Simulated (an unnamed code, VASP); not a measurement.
# Two plane-wave programs on Mo5S8

```
Mo S
1.0
     6.36000    0.00000    0.00000
    -3.18000    5.50792    0.00000
     0.00000    0.00000   14.15000
Mo S
5 8
Direct
  0.00680 0.99617 0.18631
  0.00683 0.49457 0.18632
  0.50215 0.99290 0.18347
  0.51198 0.49790 0.18500
  0.49820 0.99073 0.38529
  0.34049 0.17460 0.30198
  0.33983 0.16244 0.07714
  0.34018 0.64892 0.30220
  0.33986 0.66116 0.07710
  0.83424 0.15901 0.29634
  0.83681 0.16037 0.07762
  0.84345 0.66371 0.29402
  0.84396 0.66391 0.07620
```

Alike in both runs: functional PBEsol; k mesh 2 × 2 × 1; occupations gaussian, width 0.05 eV; no spin polarisation.

The unnamed code relaxed the structure, and its values are those at the end. VASP's run is a single point on that final structure, the one shown.

|  | VASP | unnamed code |
| --- | --- | --- |
| version | VASP 6.6.1 | unnamed code |
| potentials or method | VASP PAW PBE potentials, release 64 (Mo_sv, S) | scalar-relativistic, plane waves, PAW |
| plane-wave cutoff (eV) | 400 | 420 |
| valence electrons in the cell | 118 | 118 |

|  | VASP | unnamed code | unnamed code less VASP |
| --- | --- | --- | --- |
| rms of the force components (eV/Å) | 0.011 | 0.005 | -0.0060 |

VASP's potentials were made for PBE, not for PBEsol, and the unnamed code warns of the same on its side. With one functional, cell and mesh, what is left measures potentials, basis and numerics. The unnamed code's warnings: xc potential rough in thin density.

The k mesh is coarse, so the values compare programs but aren't converged.

How long it took:

- unnamed code: 265 s of wall time on 1 thread of an Arm Neoverse V1, started by `dft run input.yaml --threads 1 --pin off --max-ram 3072MiB --backend cpu --events-out ev --progress --plain --runs-dir out`.

Each time is that of a single run on a host shared with other jobs, which can slow it. The unnamed code's time covers its whole relaxation, of 28 steps. The unnamed code was a development build. These times show the scale of the cost.
